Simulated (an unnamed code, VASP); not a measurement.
**Ce in VASP and in the unnamed code**

File INCAR:

```
  PREC = Accurate
  ENCUT = 500
  EDIFF = 1E-6
  ISMEAR = 1
  SIGMA = 0.1
  LREAL = F
  LASPH = T
  NELM = 200
  ALGO = Normal
  ISIF = 2
  LWAVE = F
  LCHARG = F
  NBANDS = 12
  GGA_COMPAT = F
  LMAXMIX = 6
```

File KPOINTS:

```
Automatic mesh
0
Gamma
  12 12 12
```

File POSCAR:

```
Ce
1.0
    0.0000000000      2.2649297842      2.2649297842
    2.2649297842      0.0000000000      2.2649297842
    2.2649297842      2.2649297842      0.0000000000
Ce
1
Direct
    0.0000000000      0.0000000000      0.0000000000
```

Input for the unnamed code:

```yaml
crystal:
  lattice:
    - [0.0, 2.2649297842, 2.2649297842]
    - [2.2649297842, 0.0, 2.2649297842]
    - [2.2649297842, 2.2649297842, 0.0]
  atoms:
    - { symbol: Ce, position: [0.0, 0.0, 0.0] }
hamiltonian:
  xc: lda
  pseudopotentials:
    kind: paw
    paw:
      Ce: "pseudopotentials/Ce.paw"
basis:
  ecutwfc: 420
  fft_grid_basis: typed
kpoints:
  mp_grid: { grid: [12, 12, 12], shift: [0, 0, 0] }
magnetization:
  spin_polarized: false
scf:
  occupations: { method: cold, width: 0.1 }
  lower_state_search: "off"
output:
  stress: true
```

Alike in both runs: task single point; functional LDA; k mesh 12 × 12 × 12; no spin polarisation.

|  | VASP | unnamed code |
| --- | --- | --- |
| version | VASP 6.6.1 | unnamed code |
| potentials or method | VASP PAW LDA potentials, release 64 (Ce) | plane waves (420 eV) with PAW, scalar-relativistic |
| plane-wave cutoff (eV) | 500 | 420 |
| occupations | methfessel-paxton of order 1, width 0.1 eV | cold, width 0.1 eV |
| valence electrons in the cell | 12 | 12 |

```csv
,VASP,unnamed code,unnamed code less VASP
pressure (GPa),-0.8,-0.2,+0.61
```

The unnamed code warns that its potentials were made for another functional, while VASP's fit it. LDA's correlation is that of Perdew and Zunger in VASP and of Perdew and Wang (1992) in the unnamed code.

Neither program's run includes spin-orbit coupling.

Time and hardware:

- unnamed code: 1.2 s of wall time on 2 threads of an Arm Neoverse V1, started by `dft run input.yaml --threads 2 --pin off --max-ram 5120MiB --backend cpu --events-out ev --progress --plain --runs-dir out`.

Each time is that of a single run on a shared host, so it is rough. A time includes anything else that the run computed. The unnamed code was a development build.
